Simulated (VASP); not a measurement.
# GaN (Cc) in VASP: a series of runs

GaN is run at these levels: r2SCAN; tasks: single point.

Program: VASP 6.6.1. These are calculated values, not measurements. Logs are shortened: lines on timing, memory, paths and dates and some standing lists are left out, and cuts for length are marked.

## Step 1: The cell of the first run

It takes space group Cc (No. 9, monoclinic). Conventional cell: a = 3.180 Å, b = 5.508 Å, c = 5.166 Å, α = 90.00°, β = 90.00°, γ = 90.00°. Within 2.3 Å of Ga (site symmetry 1) lie 4 N at 1.77 to 2.13 Å. N (site symmetry 1) has 4 Ga at 1.77 to 2.13 Å within 2.3 Å.

## Step 2: Single point, r2SCAN (mode 7 (550.3 1/cm) frozen in, largest displacement +0.188 Å)

Input file POSCAR:

```
GaN
1.0
    3.1799996605      0.0000000000      0.0000000000
   -1.5899998303      2.7539604900      0.0000000000
    0.0000000000      0.0000000000      5.1660000000
Ga N
2 2
Direct
    0.3214881098      0.6666666667      0.0000000000
    0.6548214431      0.3333333333      0.5000000000
    0.3922956038      0.6666666667      0.3750000000
    0.7256289371      0.3333333333      0.8750000000
```

Input file INCAR.step1:

```
SYSTEM = GaN
PREC = Accurate
ENCUT = 520
ISMEAR = 0
SIGMA = 0.05
LREAL = .False.
LASPH = .True.
NELM = 60
NBANDS = 26
GGA = PE
ALGO = Normal
EDIFF = 1E-4
LWAVE = .True.
LCHARG = .False.
```

Input file INCAR.step2:

```
SYSTEM = GaN
PREC = Accurate
ENCUT = 520
EDIFF = 1E-6
ISMEAR = 0
SIGMA = 0.05
LREAL = .False.
LASPH = .True.
NELM = 60
ALGO = Normal
ISIF = 2
LWAVE = .False.
LCHARG = .False.
METAGGA = R2SCAN
LMIXTAU = .True.
NBANDS = 26
ISTART = 1
```

Input file KPOINTS:

```
Automatic mesh
0
Gamma
  12 12 6
  0 0 0
```

Potentials or basis: VASP PAW PBE potentials, release 64 (Ga_d, N).

Run with:

```sh
> cat potpaw_PBE.64/Ga_d/POTCAR potpaw_PBE.64/N/POTCAR > POTCAR
> cp INCAR.step1 INCAR
> mpirun -np 1 vasp_std > vasp.out
> cp INCAR.step2 INCAR
> mpirun -np 1 vasp_std > vasp.out
```

OUTCAR:

```text
SYSTEM = GaN
   PREC = Accurate
   ENCUT = 520
   EDIFF = 1E-6
   ISMEAR = 0
   LREAL = .False.
   LASPH = .True.
   NELM = 60
   ISIF = 2
   METAGGA = R2SCAN
   ISTART = 1

 ion  position               nearest neighbor table
   1  0.321  0.667  0.000-   4 1.77   3 1.95   4 1.96   4 2.13
   2  0.655  0.333  0.500-   3 1.77   4 1.95   3 1.96   3 2.13
   3  0.392  0.667  0.375-   2 1.77   1 1.95   2 1.96   2 2.13
   4  0.726  0.333  0.875-   1 1.77   2 1.95   1 1.96   1 2.13

  LATTYP: Found a hexagonal cell.
 ALAT       =     3.1799996605
 C/A-ratio  =     1.6245284753

  Lattice vectors:

 A1 = (   3.1799996605,   0.0000000000,   0.0000000000)
 A2 = (  -1.5899998303,   2.7539604900,   0.0000000000)
 A3 = (   0.0000000000,   0.0000000000,   5.1660000000)

Analysis of symmetry for initial positions (statically):
=====================================================================
 Subroutine PRICEL returns:
 Original cell was already a primitive cell.

 Routine SETGRP: Setting up the symmetry group for a
 hexagonal supercell.

 Subroutine GETGRP returns: Found  2 space group operations
 (whereof  1 operations were pure point group operations)
 out of a pool of 24 trial point group operations.

The static configuration has the point symmetry C_1 .
 The point group associated with its full space group is C_1h.

Analysis of symmetry for dynamics (positions and initial velocities):
=====================================================================
 Subroutine PRICEL returns:
 Original cell was already a primitive cell.

 Routine SETGRP: Setting up the symmetry group for a
 hexagonal supercell.

 Subroutine GETGRP returns: Found  2 space group operations
 (whereof  1 operations were pure point group operations)
 out of a pool of 24 trial point group operations.

The dynamic configuration has the point symmetry C_1 .
 The point group associated with its full space group is C_1h.

 Subroutine INISYM returns: Found  2 space group operations
 (whereof  1 operations are pure point group operations),
 and found     1 'primitive' translations

----------------------------------------------------------------------------------------

                                     Primitive cell

  volume of cell :      45.2417

  direct lattice vectors                    reciprocal lattice vectors
     3.179999661  0.000000000  0.000000000     0.314465442  0.181556708  0.000000000
    -1.589999830  2.753960490  0.000000000     0.000000000  0.363113416  0.000000000
     0.000000000  0.000000000  5.166000000     0.000000000  0.000000000  0.193573364

  length of vectors
     3.179999661  3.179999661  5.166000000     0.363113416  0.363113416  0.193573364

  position of ions in fractional coordinates (direct lattice)
     0.321488110  0.666666667  0.000000000
     0.654821443  0.333333333  0.500000000
     0.392295604  0.666666667  0.375000000
     0.725628937  0.333333333  0.875000000

  ion indices of the primitive-cell ions
   primitive index   ion index
                 1           1
                 2           2
                 3           3
                 4           4

----------------------------------------------------------------------------------------

 KPOINTS: Automatic mesh

Automatic generation of k-mesh.
 Grid dimensions read from file:
 generate k-points for:   12   12    6

 Generating k-lattice:

  Cartesian coordinates                     Fractional coordinates (reciprocal lattice)
     0.026205454  0.015129726  0.000000000     0.083333333  0.000000000  0.000000000
     0.000000000  0.030259451  0.000000000     0.000000000  0.083333333  0.000000000
     0.000000000  0.000000000  0.032262227     0.000000000  0.000000000  0.166666667

  Length of vectors
     0.030259451  0.030259451  0.032262227

  Shift w.r.t. Gamma in fractional coordinates (k-lattice)
     0.000000000  0.000000000  0.000000000

 Subroutine IBZKPT returns following result:
 ===========================================

 Found    242 irreducible k-points:

 Following reciprocal coordinates:
            Coordinates               Weight
  0.000000  0.000000  0.000000      1.000000
  0.083333  0.000000  0.000000      4.000000
  0.000000  0.083333  0.000000      2.000000
  0.166667  0.000000  0.000000      4.000000
  0.000000  0.166667  0.000000      2.000000
  0.250000  0.000000  0.000000      4.000000
[... 16 lines left out ...]
 -0.083333  0.416667  0.000000      4.000000
 -0.416667  0.333333  0.000000      4.000000
 [... further k-points ...]
   k-points           NKPTS =    242   k-points in BZ     NKDIM =    242   number of bands    NBANDS=     26
   number of dos      NEDOS =    301   number of ions     NIONS =      4
   total plane-waves  NPLWV =  23040
   dimension x,y,z NGX =    24 NGY =   24 NGZ =   40
   dimension x,y,z NGXF=    48 NGYF=   48 NGZF=   80
   ions per type =               2   2
   NGX,Y,Z   is equivalent  to a cutoff of  12.55, 12.55, 12.87 a.u.
   NGXF,Y,Z  is equivalent  to a cutoff of  25.09, 25.09, 25.74 a.u.
 SYSTEM =  GaN
   PREC   = accura    normal or accurate (medium, high low for compatibility)
   ISTART =      1    job   : 0-new  1-cont  2-samecut
   ICHARG =      0    charge: 1-file 2-atom 10-const
   ISPIN  =      1    spin polarized calculation?
   LNONCOLLINEAR =      F non collinear calculations
   LSORBIT =      F    spin-orbit coupling
   LASPH  =      T    aspherical Exc in radial PAW
   ENCUT  =  520.0 eV  38.22 Ry    6.18 a.u.   5.91  5.91  9.61*2*pi/ulx,y,z
   NELM   =     60;   NELMIN=  2; NELMDL=  0     # of ELM steps
   EDIFF  = 0.1E-05   stopping-criterion for ELM
   LREAL  =      F    real-space projection
   EDIFFG = 0.1E-04   stopping-criterion for IOM
   NSW    =      0    number of steps for IOM
   IBRION =     -1    ionic relax: 0-MD 1-quasi-New 2-CG
   NFREE  =      0    steps in history (QN), initial steepest desc. (CG)
   ISIF   =      2    stress and relaxation
   ISYM   =      2    0-nonsym 1-usesym 2-fastsym
   POTIM  = 0.5000    time-step for ionic-motion
   TEBEG  =    0.0;   TEEND  =   0.0 temperature during run
   PSTRESS=    0.0 pullay stress
   NELECT =      36.0000    total number of electrons
   NUPDOWN=      -1.0000    fix difference up-down
   EMIN   =  10.00;   EMAX   =-10.00  energy-range for DOS
   EFERMI =   0.00;   METHOD = LEGACY
   ISMEAR =     0;   SIGMA  =   0.05  broadening in eV -4-tet -1-fermi 0-gaus
   EFERMI_NEDOS =   21; number of points for ismear=-14 and -15
   IALGO  =     38    algorithm
   IMIX   =      4    mixing-type and parameters
     AMIX     =   0.40;   BMIX     =  1.00
     AMIX_MAG =   1.60;   BMIX_MAG =  1.00
  volume/ion in A,a.u.               =      11.31        76.33
  Fermi-wavevector in a.u.,A,eV,Ry     =   1.517036  2.866783 31.312431  2.301399
  Thomas-Fermi vector in A             =   2.626346
   LORBIT       =      0    0 simple, 1 ext, 2 COOP (PROOUT), +10 PAW based schemes
   METAGGA = R2SCAN    functional components
   LHFCALC =     F    Hartree Fock is set to
   AEXX    =    0.0000 exact exchange contribution
   IVDW    =     0    specifies the selected vdW correction
   LEPSILON=     F    determine dielectric tensor
   LRPA    =     F    only Hartree local field effects (RPA)
 non-spin polarized calculation
 Gauss-broadening in eV      SIGMA  =   0.05
  energy-cutoff  :      520.00
  volume of cell :       45.24
 maximum number of plane-waves:      1236
   NGX = 11   NGY = 11   NGZ = 19

 number of electron      36.0000001 magnetization

 Free energy of the ion-electron system (eV)
  ---------------------------------------------------
  ext. energy  EPLUGINS =         0.00000000
  ---------------------------------------------------
  free energy    TOTEN  =       -43.11947231 eV

  energy without entropy =      -43.11947231  energy(sigma->0) =      -43.11947231

 E-fermi :   5.6159     XC(G=0): -12.6866

 val. band max:        5.3966837037   @ k =   0.0000   0.0000   0.0000
 cond. band min:       7.5464685332   @ k =   0.0000   0.0000   0.0000
 fundamental gap:      2.1497848295
 Fermi energy:         5.6158897906

 k-point     1 :       0.0000    0.0000    0.0000
  band No.  band energies     occupation
      1     -11.8680      2.00000
      2     -10.8341      2.00000
      3      -8.7752      2.00000
      4      -8.7662      2.00000
      5      -8.6832      2.00000
      6      -8.6818      2.00000
[... 18 lines left out ...]
     25      18.1326      0.00000
     26      18.2935      0.00000

 k-point     2 :       0.0833    0.0000    0.0000
  band No.  band energies     occupation
      1     -11.8005      2.00000
      2     -10.8139      2.00000
      3      -8.7740      2.00000
      4      -8.7494      2.00000
      5      -8.6842      2.00000
      6      -8.6592      2.00000
[... 18 lines left out ...]
     25      17.7580      0.00000
     26      18.3241      0.00000

 k-point     3 :       0.0000    0.0833    0.0000
  band No.  band energies     occupation
      1     -11.7991      2.00000
      2     -10.8098      2.00000
      3      -8.7886      2.00000
      4      -8.7410      2.00000
      5      -8.6910      2.00000
      6      -8.6496      2.00000
[... 18 lines left out ...]
     25      17.7295      0.00000
     26      18.4602      0.00000

 k-point     4 :       0.1667    0.0000    0.0000
  band No.  band energies     occupation
      1     -11.6149      2.00000
      2     -10.7634      2.00000
      3      -8.7558      2.00000
      4      -8.7159      2.00000
      5      -8.6675      2.00000
      6      -8.6156      2.00000
[... 18 lines left out ...]
     25      17.4788      0.00000
     26      18.5380      0.00000
[... 496 lines left out ...]
      1     -10.9910      2.00000
      2     -10.6391      2.00000
      3      -8.7115      2.00000
      4      -8.6572      2.00000
      5      -8.5659      2.00000
      6      -8.5267      2.00000
[... 18 lines left out ...]
     25      17.6362      0.00000
     26      19.5908      0.00000

 k-point    23 :      -0.0833    0.4167    0.0000
  band No.  band energies     occupation
      1     -10.9740      2.00000
      2     -10.5899      2.00000
      3      -8.7257      2.00000
      4      -8.6559      2.00000
      5      -8.5801      2.00000
      6      -8.5439      2.00000
[... 18 lines left out ...]
     25      17.6135      0.00000
     26      19.6661      0.00000

 k-point    24 :      -0.4167    0.3333    0.0000
  band No.  band energies     occupation
      1     -10.9909      2.00000
      2     -10.6542      2.00000
      3      -8.6977      2.00000
      4      -8.6541      2.00000
      5      -8.5727      2.00000
      6      -8.5226      2.00000
[... 18 lines left out ...]
     25      17.6063      0.00000
     26      19.5154      0.00000

 [... further k-points ...]

------------------------ aborting loop because EDIFF is reached ----------------------------------------

  FORCE on cell =-STRESS in cart. coord.  units (eV):
  Direction    XX          YY          ZZ          XY          YZ          ZX
  --------------------------------------------------------------------------------------
  -------------------------------------------------------------------------------------
  Total        3.4957808      1.7229762      1.2809875     -0.0000000      0.0000000      2.9026912
  in kB      123.7985619     61.0169744     45.3645175     -0.0000000      0.0000000    102.7950592
  external PRESSURE =      76.7266846 kB  Pullay stress =       0.0000000 kB

 VOLUME and BASIS-vectors are now :
 -----------------------------------------------------------------------------
  energy-cutoff  :      520.00
  volume of cell :       45.24
      direct lattice vectors                 reciprocal lattice vectors
     3.179999661  0.000000000  0.000000000     0.314465442  0.181556708  0.000000000
    -1.589999830  2.753960490  0.000000000     0.000000000  0.363113416  0.000000000
     0.000000000  0.000000000  5.166000000     0.000000000  0.000000000  0.193573364

 POSITION                                       TOTAL-FORCE (eV/Angst)
 -----------------------------------------------------------------------------------
     -0.03767      1.83597      0.00000         3.210258      1.176224      0.715946
      1.55233      0.91799      2.58300         3.210258     -1.176224      0.715946
      0.18750      1.83597      1.93725        -3.210258      1.229396     -0.715946
      1.77750      0.91799      4.52025        -3.210258     -1.229396     -0.715946
 -----------------------------------------------------------------------------------
    total drift:                                0.005126      0.000029      0.013244

  FREE ENERGIE OF THE ION-ELECTRON SYSTEM (eV)
  ---------------------------------------------------
  free  energy   TOTEN  =       -43.1194723057 eV

  energy  without entropy=      -43.1194723057  energy(sigma->0) =      -43.11947231
```

It took 5 min on 1 thread of Intel Xeon 6975P-C (Granite Rapids), shared host; peak memory 0.34 GiB.

What came out:

```
Free energy            : -43.1195 eV
Pressure               : 7.7 GPa
Largest force          : 3.511 eV/Å
Band gap on the k mesh : 2.15 eV, direct
```

Forces in eV/Å, atoms in the order of the input:
```
Ga   3.210  1.176  0.716
Ga   3.210 -1.176  0.716
N   -3.210  1.229 -0.716
N   -3.210 -1.229 -0.716
```

Levels at points of the mesh, in eV from the valence-band top:
| k point | band 15 | band 16 | band 17 | band 18 | band 19 | band 20 | band 21 | band 22 |
| --- | --- | --- | --- | --- | --- | --- | --- | --- |
| (0.00, 0.00, 0.00) | -1.46 | -0.37 | -0.11 | 0.00 | 2.15 | 4.53 | 9.62 | 10.23 |
| (0.50, 0.00, 0.00) | -4.51 | -3.06 | -2.58 | -1.19 | 5.13 | 5.98 | 6.26 | 9.03 |
| (0.00, 0.50, 0.00) | -4.66 | -2.75 | -2.68 | -1.00 | 4.99 | 5.64 | 6.23 | 9.06 |
| (0.00, 0.00, 0.50) | -1.30 | -1.30 | -0.31 | -0.31 | 4.56 | 4.56 | 8.79 | 8.79 |
| (0.50, 0.00, 0.50) | -2.60 | -2.42 | -1.96 | -1.87 | 4.37 | 4.87 | 7.74 | 8.52 |
| (0.00, 0.50, 0.50) | -2.69 | -2.69 | -1.65 | -1.65 | 4.54 | 4.54 | 7.96 | 7.96 |

Caveat: the cell differs from its parent crystal (mode 7 (550.3 1/cm) frozen in, largest displacement +0.188 Å); the PAW data sets were made with another functional, which shifts forces and pressure a little.

## Step 3: Single point, r2SCAN (mode 7 (550.3 1/cm) frozen in, largest displacement +0.113 Å)

Input file POSCAR:

```
GaN
1.0
    3.1799996605      0.0000000000      0.0000000000
   -1.5899998303      2.7539604900      0.0000000000
    0.0000000000      0.0000000000      5.1660000000
Ga N
2 2
Direct
    0.3262261992      0.6666666667      0.0000000000
    0.6595595325      0.3333333333      0.5000000000
    0.3687106956      0.6666666667      0.3750000000
    0.7020440289      0.3333333333      0.8750000000
```

Input file INCAR.step1:

```
ALGO = Normal ; EDIFF = 1E-4
ENCUT = 520 ; GGA = PE
ISMEAR = 0 ; LASPH = True
LCHARG = False ; LREAL = False
LWAVE = True ; NBANDS = 26
NELM = 80 ; PREC = Accurate
SIGMA = 0.05
```

Input file INCAR.step2:

```
ALGO = Normal ; EDIFF = 1E-6
ENCUT = 520 ; ISIF = 2
ISMEAR = 0 ; ISTART = 1
LASPH = True ; LCHARG = False
LMIXTAU = True ; LREAL = False
LWAVE = False ; METAGGA = R2SCAN
NBANDS = 26 ; NELM = 80
PREC = Accurate ; SIGMA = 0.05
```

Input file KPOINTS:

```
k-points
0
Gamma
  12 12 6
```

Potentials or basis: VASP PAW PBE potentials, release 64 (Ga_d, N).

Run with:

```sh
> cat potpaw_PBE.64/Ga_d/POTCAR potpaw_PBE.64/N/POTCAR > POTCAR
> cp INCAR.step1 INCAR
> mpirun -np 1 vasp_std > vasp.out
> cp INCAR.step2 INCAR
> mpirun -np 1 vasp_std > vasp.out
```

It took 5 min on 1 thread of Intel Xeon 6975P-C (Granite Rapids), shared host; peak memory 0.34 GiB.

The run converged. Its results:

- Free energy: -43.5717 eV
- Pressure: 4.1 GPa
- Largest force: 1.895 eV/Å
- Band gap on the k mesh: 2.24 eV, direct

Forces in eV/Å, atoms in the order of the input:
```
Ga   1.837  0.415  0.163
Ga   1.837 -0.415  0.163
N   -1.837  0.435 -0.163
N   -1.837 -0.435 -0.163
```

Stress tensor (GPa, compression positive):
```
5.49 0.00 5.82
0.00 3.08 0.00
5.82 0.00 3.85
```

Levels at points of the mesh, in eV from the valence-band top:
```csv
k point,band 16,band 17,band 18,band 19,band 20,band 21
"(0.00, 0.00, 0.00)",-0.28,-0.09,0.00,2.24,4.67,9.81
"(0.50, 0.00, 0.00)",-2.99,-2.46,-1.13,5.35,6.04,6.40
"(0.00, 0.50, 0.00)",-2.87,-2.50,-1.05,5.31,5.90,6.38
"(0.00, 0.00, 0.50)",-1.02,-0.39,-0.39,4.65,4.65,9.01
"(0.50, 0.00, 0.50)",-2.25,-1.98,-1.92,4.59,4.90,8.05
"(0.00, 0.50, 0.50)",-2.44,-1.80,-1.80,4.71,4.71,8.22
```

Caveat: the cell differs from its parent crystal (mode 7 (550.3 1/cm) frozen in, largest displacement +0.113 Å); the PAW data sets were made with another functional, which shifts forces and pressure a little.

(Continued in part 2 of 2.)
